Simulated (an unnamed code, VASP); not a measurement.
## MgO: VASP beside the unnamed code

```
CELL_PARAMETERS angstrom
0.00000 2.28755 2.28755
2.28755 0.00000 2.28755
2.28755 2.28755 0.00000
ATOMIC_POSITIONS crystal
Mg 0.00000 0.00000 0.00000
O 0.75000 0.75000 0.75000
```

Alike in both runs: functional PBEsol; k mesh 8 × 8 × 8; occupations gaussian, width 0.02 eV; no spin polarisation.

The unnamed code relaxed the structure, and its values are those at the end. VASP's run is a single point on that final structure, the one shown.

|  | VASP | unnamed code |
| --- | --- | --- |
| version | VASP 6.6.1 | unnamed code |
| potentials or method | VASP PAW PBE potentials, release 64 (Mg, O), cutoff 520 eV | scalar-relativistic, plane waves, PAW |
| valence electrons in the cell | 8 | 16 |

```csv
,VASP,unnamed code,unnamed code less VASP
gap on the k mesh at the Fermi level (eV),3.49,3.49,-0.002
least direct gap on the mesh (eV),3.49,3.49,-0.002
pressure (GPa),-0.3,0.0,+0.27
```

VASP's potentials were made for PBE, not for PBEsol. VASP's potentials hold 8 valence electrons a cell and the unnamed code's 16, so a difference there can come from the potentials and not from the codes.

Time and hardware:

- unnamed code: 1.2 s of wall time on 1 thread of an Intel Xeon 6975P-C (Granite Rapids), started by `dft run input.yaml --threads 1 --pin off --max-ram 2560MiB --backend cpu --events-out ev --progress --plain --runs-dir out`.

Each run was timed once on a shared host, so it is rough. The unnamed code's time covers its whole relaxation, of 2 steps. The unnamed code was a development build.
